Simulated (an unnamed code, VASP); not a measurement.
One calculation of Pt, two programs

File INCAR:

```
PREC = Accurate ; ENCUT = 570
EDIFF = 1E-6 ; ISMEAR = 0
SIGMA = 0.15 ; LREAL = False
LASPH = True ; NELM = 120
ALGO = Normal ; ISIF = 2
LWAVE = False ; LCHARG = False
GGA = CA ; NBANDS = 25
GGA_COMPAT = False
```

File KPOINTS:

```
regular mesh
0
Gamma
  18 18 10
```

File POSCAR:

```
Pt
1.0
    2.6404892193      0.0000000000      0.0000000000
   -1.3202446096      2.2867307423      0.0000000000
    0.0000000000      0.0000000000      4.5604625585
Pt
2
Direct
    0.6490534533      0.3333333333      0.7500000000
    0.3509465467      0.6666666667      0.2500000000
```

Input for the unnamed code:

```yaml
crystal:
  lattice:
    - [2.6404892193, 0.0, 0.0]
    - [-1.3202446096, 2.2867307423, 0.0]
    - [0.0, 0.0, 4.5604625585]
  atoms:
    - { symbol: Pt, position: [0.6490534533, 0.3333333333, 0.75] }
    - { symbol: Pt, position: [0.3509465467, 0.6666666667, 0.25] }
basis:
  ecutwfc: 420
kpoints:
  mp_grid: { grid: [18, 18, 10] }
hamiltonian:
  xc: lda
scf:
  occupations: { method: gaussian, width: 0.15 }
output:
  forces: true
  stress: true
  eigenvalues: true
```

Change from the starting cell: mode 1 frozen in at -0.048 Å, equal normal strain along x, y and z -0.0250.

Alike in both runs: task single point; functional LDA; k mesh 18 × 18 × 10; occupations gaussian, width 0.15 eV; no spin polarisation.

```csv
,VASP,unnamed code
version,VASP 6.6.1,unnamed code
potentials or method,"VASP PAW LDA potentials, release 64 (Pt_sv_GW)","scalar-relativistic, plane waves, PAW"
plane-wave cutoff (eV),570,420
valence electrons in the cell,36,36
```

The unnamed code gave:

- gap on the k mesh at the Fermi level (eV): none
- pressure (GPa): 28.3
- traceless stress, the component that is largest in VASP (GPa): -2.17
- rms of the force components (eV/Å): 0.025

Which values does VASP return?

gap on the k mesh at the Fermi level (eV): none; pressure (GPa): 28.0; traceless stress, the component that is largest in VASP (GPa): -2.50; rms of the force components (eV/Å): 0.027.

LDA's correlation is that of Perdew and Zunger in VASP and of Perdew and Wang (1992) in the unnamed code. Atom by atom the forces differ by 0.004 eV/Å (rms over components). A gap of «none» marks a metal or a gap that the smearing closes.

Neither program's run includes spin-orbit coupling.

Run times:

|  | unnamed code | VASP |
| --- | --- | --- |
| wall time | 18 s | not given |
| run on | 1 thread | 1 core |
| processor | AMD EPYC 7R43 (Zen 3) | Intel Xeon 6975P-C (Granite Rapids) |
| launch command | `dft run input.yaml --threads 1 --pin off --max-ram 2048MiB --backend cpu --events-out ev --progress --plain --runs-dir out` | `mpirun -np 1 vasp_std > vasp.out` |

Each time is that of a single run on a shared host, so it is rough. A run may also have computed things that aren't shown. The unnamed code was a development build. These times show the scale of the cost.
